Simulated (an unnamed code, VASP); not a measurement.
## Li in VASP and in the unnamed code

```
Li
1.0
     2.55717   -1.55323    0.00000
     2.55717    1.55323    0.00000
    -1.49244    0.00000    2.51310
Li
1
Direct
  0.00000 0.00000 0.50000
```

Alike in both runs: task relaxation of cell and atoms; functional PBE; k mesh 22 × 22 × 22; occupations gaussian, width 0.1 eV; no spin polarisation.

|  | VASP | unnamed code |
| --- | --- | --- |
| version | VASP 6.6.1 | unnamed code |
| potentials or method | VASP PAW PBE potentials, release 64 (Li_sv) | scalar-relativistic, plane waves, PAW |
| plane-wave cutoff (eV) | 600 | 420 |
| valence electrons in the cell | 3 | 3 |

|  | VASP | unnamed code | unnamed code less VASP |
| --- | --- | --- | --- |
| gap on the k mesh at the Fermi level, each at its own relaxed structure (eV) | none | none | - |
| relaxed volume (Å³/atom) | 20.05 | 20.20 | +0.159 |
| relaxed length of the cell vector where the two differ most in proportion (Å) | 3.035 | 3.055 | +0.0198 |

A gap of «none» marks a metal or a gap that the smearing closes.

Noted on VASP's run: the cutoff is under 1.25 times that of the potentials, so the pressure is a little rough.
